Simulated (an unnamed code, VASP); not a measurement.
# Two plane-wave programs on SiS4

Contents of INCAR:

```
SYSTEM = SiS4
PREC = Accurate
ENCUT = 500
EDIFF = 1E-7
ISMEAR = 0
SIGMA = 0.1
LREAL = .False.
LASPH = .True.
NELM = 120
ALGO = Normal
ISIF = 3
LWAVE = .False.
LCHARG = .False.
GGA = PE
IBRION = 2
NSW = 100
EDIFFG = -0.01
GGA_COMPAT = .False.
NELMIN = 4
```

Contents of KPOINTS:

```
Automatic mesh
0
Gamma
  8 8 8
  0 0 0
```

The input POSCAR:

```
SiS4
1.0
    4.4994013260      0.0000000000      0.0000000000
    0.0000000000      4.4994013260      0.0000000000
    0.0000000000      0.0000000000      4.4994013260
Si S
1 4
Direct
    0.5000000000      0.5000000000      0.5000000000
    0.0000000000      0.5000000000      0.5000000000
    0.5000000000      0.0000000000      0.5000000000
    0.5000000000      0.5000000000      0.0000000000
    0.0000000000      0.0000000000      0.0000000000
```

Input for the unnamed code:

```yaml
crystal:
  lattice:
    - [4.499401326, 0.0, 0.0]
    - [0.0, 4.499401326, 0.0]
    - [0.0, 0.0, 4.499401326]
  atoms:
    - { symbol: Si, position: [0.5, 0.5, 0.5] }
    - { symbol: S, position: [0.0, 0.5, 0.5] }
    - { symbol: S, position: [0.5, 0.0, 0.5] }
    - { symbol: S, position: [0.5, 0.5, 0.0] }
    - { symbol: S, position: [0.0, 0.0, 0.0] }
basis:
  ecutwfc: 420
kpoints:
  mp_grid: { grid: [8, 8, 8] }
hamiltonian:
  xc: pbe
scf:
  occupations: { method: gaussian, width: 0.1 }
output:
  forces: true
  stress: true
  eigenvalues: true
  write_density: true
  write_potential: true
  elf: true
  volumetric_format: npy
relax:
  adjacent_minimum: "off"
  f_tol: 0.01
  max_steps: 80
  cell: { stress_tol: 0.05 }
```

Alike in both runs: task relaxation of cell and atoms; functional PBE; k mesh 8 × 8 × 8; occupations gaussian, width 0.1 eV; no spin polarisation.

```csv
,VASP,unnamed code
version,VASP 6.6.1,unnamed code
potentials or method,"VASP PAW PBE potentials, release 64 (Si, S)","scalar-relativistic, plane waves, PAW"
plane-wave cutoff (eV),500,420
valence electrons in the cell,28,28
```

|  | VASP | unnamed code | unnamed code less VASP |
| --- | --- | --- | --- |
| gap on the k mesh at the Fermi level, each at its own relaxed structure (eV) | none | none | - |
| relaxed volume (Å³/atom) | 18.04 | 18.10 | +0.062 |
| relaxed length of the cell vector where the two differ most in proportion (Å) | 4.485 | 4.490 | +0.0051 |

A gap of «none» marks a metal or a gap that the smearing closes.

Run times:

- unnamed code: 7.9 s of wall time on 1 thread of an Intel Xeon 6975P-C (Granite Rapids), started by `dft run input.yaml --threads 1 --pin off --max-ram 2560MiB --backend cpu --events-out ev --progress --plain --runs-dir out`.

Each run was timed once on a host shared with other jobs, which can slow it. The unnamed code's time covers its whole relaxation, of 4 steps. The unnamed code was a development build.
